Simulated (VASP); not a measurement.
# ZnS (Cc) in VASP: a series of runs

Runs on ZnS. Level: r2SCAN. Tasks: single point.

Program: VASP 6.6.1. These are calculated values, not measurements. Logs are shortened: lines on timing, memory, paths and dates and some standing lists are left out, and cuts for length are marked.

**1. The cell of the first run**

Symmetry: Cc, No. 9, monoclinic system. Conventional cell: a = 3.811 Å, b = 6.601 Å, c = 6.234 Å, α = 90.00°, β = 90.00°, γ = 90.00°. Within 2.7 Å of Zn (site symmetry 1) lie 4 S at 2.06 to 2.58 Å. Within 2.7 Å of S (site symmetry 1) lie 4 Zn at 2.06 to 2.58 Å.

**2. Single point, r2SCAN (all Zn atoms moved +0.312 Å, as atom 1 along Cartesian [1 0 0])**

Contents of POSCAR:

```
ZnS
1.0
    3.8109987816      0.0000000000      0.0000000000
   -1.9054993908      3.3004217586      0.0000000000
    0.0000000000      0.0000000000      6.2340000000
Zn S
2 2
Direct
    0.4153328348      0.6666666667      0.0000000000
    0.7486661681      0.3333333333      0.5000000000
    0.3333333333      0.6666666667      0.3850000000
    0.6666666667      0.3333333333      0.8850000000
```

Contents of INCAR.step1:

```
SYSTEM = ZnS
  ALGO = Normal
  EDIFF = 1E-4
  ENCUT = 520
  GGA = PE
  ISMEAR = 0
  LASPH = .True.
  LCHARG = .False.
  LREAL = .False.
  LWAVE = .True.
  NBANDS = 26
  NELM = 100
  PREC = Accurate
  SIGMA = 0.05
```

Contents of INCAR.step2:

```
SYSTEM = ZnS
  ALGO = Normal
  EDIFF = 1E-6
  ENCUT = 520
  ISIF = 2
  ISMEAR = 0
  ISTART = 1
  LASPH = .True.
  LCHARG = .True.
  LELF = .True.
  LMIXTAU = .True.
  LREAL = .False.
  LVHAR = .True.
  LWAVE = .False.
  METAGGA = R2SCAN
  NBANDS = 26
  NELM = 100
  PREC = Accurate
  SIGMA = 0.05
```

Contents of KPOINTS:

```
k-points
0
Gamma
  6 6 4
  0 0 0
```

Potentials or basis: VASP PAW PBE potentials, release 64 (Zn, S).

On the command line:

```bash
cat potpaw_PBE.64/Zn/POTCAR potpaw_PBE.64/S/POTCAR > POTCAR
cp INCAR.step1 INCAR
mpirun -np 1 vasp_std > vasp.out
cp INCAR.step2 INCAR
mpirun -np 1 vasp_std > vasp.out
```

OUTCAR:

```text
SYSTEM = ZnS
   EDIFF = 1E-6
   ENCUT = 520
   ISIF = 2
   ISMEAR = 0
   ISTART = 1
   LASPH = .True.
   LREAL = .False.
   METAGGA = R2SCAN
   NELM = 100
   PREC = Accurate

 ion  position               nearest neighbor table
   1  0.415  0.667  0.000-   4 2.06   4 2.34   3 2.42   4 2.58
   2  0.749  0.333  0.500-   3 2.06   3 2.34   4 2.42   3 2.58
   3  0.333  0.667  0.385-   2 2.06   2 2.34   1 2.42   2 2.58
   4  0.667  0.333  0.885-   1 2.06   1 2.34   2 2.42   1 2.58

  LATTYP: Found a hexagonal cell.
 ALAT       =     3.8109987816
 C/A-ratio  =     1.6357916539

  Lattice vectors:

 A1 = (   3.8109987816,   0.0000000000,   0.0000000000)
 A2 = (  -1.9054993908,   3.3004217586,   0.0000000000)
 A3 = (   0.0000000000,   0.0000000000,   6.2340000000)

Analysis of symmetry for initial positions (statically):
=====================================================================
 Subroutine PRICEL returns:
 Original cell was already a primitive cell.

 Routine SETGRP: Setting up the symmetry group for a
 hexagonal supercell.

 Subroutine GETGRP returns: Found  2 space group operations
 (whereof  1 operations were pure point group operations)
 out of a pool of 24 trial point group operations.

The static configuration has the point symmetry C_1 .
 The point group associated with its full space group is C_1h.

Analysis of symmetry for dynamics (positions and initial velocities):
=====================================================================
 Subroutine PRICEL returns:
 Original cell was already a primitive cell.

 Routine SETGRP: Setting up the symmetry group for a
 hexagonal supercell.

 Subroutine GETGRP returns: Found  2 space group operations
 (whereof  1 operations were pure point group operations)
 out of a pool of 24 trial point group operations.

The dynamic configuration has the point symmetry C_1 .
 The point group associated with its full space group is C_1h.

 Subroutine INISYM returns: Found  2 space group operations
 (whereof  1 operations are pure point group operations),
 and found     1 'primitive' translations

----------------------------------------------------------------------------------------

                                     Primitive cell

  volume of cell :      78.4106

  direct lattice vectors                    reciprocal lattice vectors
[... 76 lines left out ...]
   dimension x,y,z NGX =    28 NGY =   28 NGZ =   48
   dimension x,y,z NGXF=    56 NGYF=   56 NGZF=   96
   ions per type =               2   2
   NGX,Y,Z   is equivalent  to a cutoff of  12.21, 12.21, 12.80 a.u.
   NGXF,Y,Z  is equivalent  to a cutoff of  24.43, 24.43, 25.60 a.u.
 SYSTEM =  ZnS
   PREC   = accura    normal or accurate (medium, high low for compatibility)
   ISTART =      1    job   : 0-new  1-cont  2-samecut
   ICHARG =      0    charge: 1-file 2-atom 10-const
   ISPIN  =      1    spin polarized calculation?
   LNONCOLLINEAR =      F non collinear calculations
   LSORBIT =      F    spin-orbit coupling
   LASPH  =      T    aspherical Exc in radial PAW
   ENCUT  =  520.0 eV  38.22 Ry    6.18 a.u.   7.09  7.09 11.59*2*pi/ulx,y,z
   NELM   =    100;   NELMIN=  2; NELMDL=  0     # of ELM steps
   EDIFF  = 0.1E-05   stopping-criterion for ELM
   LREAL  =      F    real-space projection
[... 7 lines left out ...]
   TEBEG  =    0.0;   TEEND  =   0.0 temperature during run
   PSTRESS=    0.0 pullay stress
   NELECT =      36.0000    total number of electrons
   NUPDOWN=      -1.0000    fix difference up-down
   EMIN   =  10.00;   EMAX   =-10.00  energy-range for DOS
   EFERMI =   0.00;   METHOD = LEGACY
   ISMEAR =     0;   SIGMA  =   0.05  broadening in eV -4-tet -1-fermi 0-gaus
   EFERMI_NEDOS =   21; number of points for ismear=-14 and -15
   IALGO  =     38    algorithm
   IMIX   =      4    mixing-type and parameters
     AMIX     =   0.40;   BMIX     =  1.00
     AMIX_MAG =   1.60;   BMIX_MAG =  1.00
  volume/ion in A,a.u.               =      19.60       132.29
  Fermi-wavevector in a.u.,A,eV,Ry     =   1.262944  2.386617 21.701656  1.595027
  Thomas-Fermi vector in A             =   2.396326
   LORBIT       =      0    0 simple, 1 ext, 2 COOP (PROOUT), +10 PAW based schemes
   METAGGA = R2SCAN    functional components
   LHFCALC =     F    Hartree Fock is set to
   AEXX    =    0.0000 exact exchange contribution
   IVDW    =     0    specifies the selected vdW correction
   LEPSILON=     F    determine dielectric tensor
   LRPA    =     F    only Hartree local field effects (RPA)
 non-spin polarized calculation
 Gauss-broadening in eV      SIGMA  =   0.05
  energy-cutoff  :      520.00
  volume of cell :       78.41
 maximum number of plane-waves:      2133
   NGX = 15   NGY = 15   NGZ = 23

 number of electron      35.9999989 magnetization

 Free energy of the ion-electron system (eV)
  ---------------------------------------------------
  ext. energy  EPLUGINS =         0.00000000
  ---------------------------------------------------
  free energy    TOTEN  =       -36.97296873 eV

  energy without entropy =      -36.97296873  energy(sigma->0) =      -36.97296873

 E-fermi :   2.2481     XC(G=0): -10.2949

 val. band max:        1.9866055948   @ k =   0.0000   0.0000   0.0000
 cond. band min:       4.7441905967   @ k =   0.0000   0.0000   0.0000
 fundamental gap:      2.7575850019
 Fermi energy:         2.2481083685

 k-point     1 :       0.0000    0.0000    0.0000
  band No.  band energies     occupation
      1     -11.9492      2.00000
      2     -11.0303      2.00000
      3      -4.9963      2.00000
      4      -4.9840      2.00000
      5      -4.7948      2.00000
      6      -4.7079      2.00000
[... 685 lines left out ...]
     25      10.7161      0.00000
     26      11.6647      0.00000

 [... further k-points ...]
[... 5 lines left out ...]
  --------------------------------------------------------------------------------------
  -------------------------------------------------------------------------------------
  Total        4.2919185      2.0363081      0.0227258      0.0000000      0.0000000     -2.7997685
  in kB       87.6974560     41.6082088      0.4643609      0.0000000      0.0000000    -57.2081177
  external PRESSURE =      43.2566752 kB  Pullay stress =       0.0000000 kB

 VOLUME and BASIS-vectors are now :
 -----------------------------------------------------------------------------
  energy-cutoff  :      520.00
  volume of cell :       78.41
      direct lattice vectors                 reciprocal lattice vectors
     3.810998782  0.000000000  0.000000000     0.262398405  0.151495789  0.000000000
    -1.905499391  3.300421759  0.000000000     0.000000000  0.302991579  0.000000000
     0.000000000  0.000000000  6.234000000     0.000000000  0.000000000  0.160410651

 POSITION                                       TOTAL-FORCE (eV/Angst)
 -----------------------------------------------------------------------------------
      0.31250      2.20028      0.00000        -2.488606      1.106320      1.019241
      2.21800      1.10014      3.11700        -2.488606     -1.106320      1.019241
     -0.00000      2.20028      2.40009         2.488606      1.184893     -1.019241
      1.90550      1.10014      5.51709         2.488606     -1.184893     -1.019241
 -----------------------------------------------------------------------------------
    total drift:                                0.005909     -0.000168      0.002984

  FREE ENERGIE OF THE ION-ELECTRON SYSTEM (eV)
  ---------------------------------------------------
  free  energy   TOTEN  =       -36.9729687334 eV

  energy  without entropy=      -36.9729687334  energy(sigma->0) =      -36.97296873
```

OUTCAR.step1:

```text
SYSTEM = ZnS
   EDIFF = 1E-4
   ENCUT = 520
   GGA = PE
   ISMEAR = 0
   LASPH = .True.
   LREAL = .False.
   NELM = 100
[... 925 lines left out ...]
      2.21800      1.10014      3.11700        -2.486465     -1.105000      1.011944
     -0.00000      2.20028      2.40009         2.486465      1.167181     -1.011944
      1.90550      1.10014      5.51709         2.486465     -1.167181     -1.011944
 -----------------------------------------------------------------------------------
    total drift:                               -0.002181      0.000009      0.001578

  FREE ENERGIE OF THE ION-ELECTRON SYSTEM (eV)
  ---------------------------------------------------
  free  energy   TOTEN  =       -12.9245696388 eV

  energy  without entropy=      -12.9245696388  energy(sigma->0) =      -12.92456964
```

Wall time 3.6 min (1 thread of Intel Xeon Platinum 8375C at 2.90GHz (Ice Lake), shared host); peak memory 0.25 GiB.

Results:

```yaml
Free_energy: -36.9730 eV
Pressure: 4.3 GPa
Largest_force: 2.939 eV/Å
Band_gap_on_the_k_mesh: 2.76 eV
```

Forces on the atoms (eV/Å):
```
Zn  -2.489  1.106  1.019
Zn  -2.489 -1.106  1.019
S    2.489  1.185 -1.019
S    2.489 -1.185 -1.019
```

Levels at points of the mesh, in eV from the valence-band top:
```tsv
k point	band 16	band 17	band 18	band 19	band 20	band 21
(0.00, 0.00, 0.00)	-0.11	-0.03	0.00	2.76	3.42	6.57
(0.50, 0.00, 0.00)	-2.34	-1.79	-1.02	3.69	4.79	5.33
(0.00, 0.50, 0.00)	-2.05	-1.88	-0.79	3.69	4.59	5.12
(0.00, 0.00, 0.50)	-1.01	-0.19	-0.19	4.00	4.00	6.51
(0.50, 0.00, 0.50)	-1.92	-1.56	-1.34	3.47	4.32	4.94
(0.00, 0.50, 0.50)	-2.07	-1.26	-1.26	3.85	3.85	5.32
```

Caveat: the cell differs from its parent crystal (all Zn atoms moved +0.312 Å, as atom 1 along Cartesian [1 0 0]); the stress differs along the axes, from 0 to 9 GPa; the PAW data sets were made with another functional, which shifts forces and pressure a little.

**3. Single point, r2SCAN (all Zn atoms moved +0.188 Å, as atom 1 along Cartesian [1 0 0])**

Changes to POSCAR since step 2:

```diff
@@ -8,4 +8,4 @@
 Direct
-    0.4153328348      0.6666666667      0.0000000000
-    0.7486661681      0.3333333333      0.5000000000
+    0.3825330342      0.6666666667      0.0000000000
+    0.7158663675      0.3333333333      0.5000000000
     0.3333333333      0.6666666667      0.3850000000
```

Contents of INCAR.step1:

```
SYSTEM = ZnS
  PREC = Accurate
  ENCUT = 520
  ISMEAR = 0
  SIGMA = 0.05
  LREAL = .FALSE.
  LASPH = .TRUE.
  NELM = 100
  NBANDS = 26
  GGA = PE
  ALGO = Normal
  EDIFF = 1E-4
  LWAVE = .TRUE.
  LCHARG = .FALSE.
```

Contents of INCAR.step2:

```
SYSTEM = ZnS
  PREC = Accurate
  ENCUT = 520
  EDIFF = 1E-7
  ISMEAR = 0
  SIGMA = 0.05
  LREAL = .FALSE.
  LASPH = .TRUE.
  NELM = 100
  ALGO = Normal
  ISIF = 2
  LWAVE = .FALSE.
  LCHARG = .FALSE.
  METAGGA = R2SCAN
  LMIXTAU = .TRUE.
  NBANDS = 26
  ISTART = 1
```

Contents of KPOINTS:

```
regular mesh
0
G
  6 6 4
  0 0 0
```

Potentials or basis: VASP PAW PBE potentials, release 64 (Zn, S).

On the command line:

```bash
cat potpaw_PBE.64/Zn/POTCAR potpaw_PBE.64/S/POTCAR > POTCAR
cp INCAR.step1 INCAR
mpirun -np 1 vasp_std > vasp.out
cp INCAR.step2 INCAR
mpirun -np 1 vasp_std > vasp.out
```

OUTCAR:

```text
SYSTEM = ZnS
   PREC = Accurate
   ENCUT = 520
   EDIFF = 1E-7
   ISMEAR = 0
   LREAL = .FALSE.
   LASPH = .TRUE.
   NELM = 100
   ISIF = 2
   METAGGA = R2SCAN
   ISTART = 1

 ion  position               nearest neighbor table
   1  0.383  0.667  0.000-   4 2.16   4 2.32   3 2.41   4 2.47
   2  0.716  0.333  0.500-   3 2.16   3 2.32   4 2.41   3 2.47
   3  0.333  0.667  0.385-   2 2.16   2 2.32   1 2.41   2 2.47
   4  0.667  0.333  0.885-   1 2.16   1 2.32   2 2.41   1 2.47

  LATTYP: Found a hexagonal cell.
 ALAT       =     3.8109987816
 C/A-ratio  =     1.6357916539

[... 888 lines left out ...]

 [... further k-points ...]
[... 5 lines left out ...]
  --------------------------------------------------------------------------------------
  -------------------------------------------------------------------------------------
  Total        1.8084641      0.9328194     -0.3768493      0.0000000      0.0000000     -1.4886175
  in kB       36.9526360     19.0604485     -7.7002226      0.0000000      0.0000000    -30.4171602
  external PRESSURE =      16.1042873 kB  Pullay stress =       0.0000000 kB

 VOLUME and BASIS-vectors are now :
 -----------------------------------------------------------------------------
  energy-cutoff  :      520.00
  volume of cell :       78.41
      direct lattice vectors                 reciprocal lattice vectors
     3.810998782  0.000000000  0.000000000     0.262398405  0.151495789  0.000000000
    -1.905499391  3.300421759  0.000000000     0.000000000  0.302991579  0.000000000
     0.000000000  0.000000000  6.234000000     0.000000000  0.000000000  0.160410651

 POSITION                                       TOTAL-FORCE (eV/Angst)
 -----------------------------------------------------------------------------------
      0.18750      2.20028      0.00000        -1.352105      0.373694      0.558350
      2.09300      1.10014      3.11700        -1.352105     -0.373694      0.558350
     -0.00000      2.20028      2.40009         1.352105      0.412180     -0.558350
      1.90550      1.10014      5.51709         1.352105     -0.412180     -0.558350
 -----------------------------------------------------------------------------------
    total drift:                                0.039218     -0.000165     -0.004903

  FREE ENERGIE OF THE ION-ELECTRON SYSTEM (eV)
  ---------------------------------------------------
  free  energy   TOTEN  =       -37.4501727310 eV

  energy  without entropy=      -37.4501727310  energy(sigma->0) =      -37.45017273
```

OUTCAR.step1:

```text
SYSTEM = ZnS
   PREC = Accurate
   ENCUT = 520
   ISMEAR = 0
   LREAL = .FALSE.
   LASPH = .TRUE.
   NELM = 100
[... 926 lines left out ...]
      2.09300      1.10014      3.11700        -1.367924     -0.381364      0.559990
     -0.00000      2.20028      2.40009         1.367924      0.404665     -0.559990
      1.90550      1.10014      5.51709         1.367924     -0.404665     -0.559990
 -----------------------------------------------------------------------------------
    total drift:                               -0.001619      0.000009      0.001317

  FREE ENERGIE OF THE ION-ELECTRON SYSTEM (eV)
  ---------------------------------------------------
  free  energy   TOTEN  =       -13.4009557338 eV

  energy  without entropy=      -13.4009557338  energy(sigma->0) =      -13.40095573
```

OSZICAR.step1:

```text
N       E                     dE             d eps       ncg     rms          rms(c)
DAV:   1     0.247244739107E+03    0.24724E+03   -0.17084E+04  2444   0.167E+03
DAV:   2     0.105642396032E+02   -0.23668E+03   -0.22644E+03  2546   0.352E+02
DAV:   3    -0.137040439423E+02   -0.24268E+02   -0.24017E+02  2892   0.112E+02
DAV:   4    -0.143017309542E+02   -0.59769E+00   -0.59629E+00  2876   0.177E+01
DAV:   5    -0.143108354191E+02   -0.91045E-02   -0.91021E-02  2954   0.216E+00    0.103E+01
DAV:   6    -0.134133506055E+02    0.89748E+00   -0.17543E+00  3710   0.385E+01    0.788E+00
DAV:   7    -0.134074073109E+02    0.59433E-02   -0.13134E+00  2600   0.685E+00    0.355E+00
DAV:   8    -0.134002402465E+02    0.71671E-02   -0.36786E-02  3012   0.170E+00    0.103E+00
DAV:   9    -0.134006025674E+02   -0.36232E-03   -0.97654E-03  3296   0.126E+00    0.237E-01
DAV:  10    -0.134007461313E+02   -0.14356E-03   -0.61408E-04  2856   0.351E-01    0.956E-02
DAV:  11    -0.134009556293E+02   -0.20950E-03   -0.30500E-04  2226   0.142E-01    0.596E-02
DAV:  12    -0.134009557338E+02   -0.10448E-06   -0.26944E-05  1382   0.748E-02
   1 F= -.13400956E+02 E0= -.13400956E+02  d E =-.549435E-16
```

It took 4.4 min on 1 thread of Intel Xeon Platinum 8375C at 2.90GHz (Ice Lake), shared host; peak memory 0.25 GiB.

Results:

```yaml
Free_energy: -37.4502 eV
Pressure: 1.6 GPa
Largest_force: 1.520 eV/Å
Band_gap_on_the_k_mesh: 2.77 eV
```

Forces in eV/Å, atoms in the order of the input:
```
Zn  -1.352  0.374  0.558
Zn  -1.352 -0.374  0.558
S    1.352  0.412 -0.558
S    1.352 -0.412 -0.558
```

Caveat: the cell differs from its parent crystal (all Zn atoms moved +0.188 Å, as atom 1 along Cartesian [1 0 0]); the PAW data sets were made with another functional, which shifts forces and pressure a little.
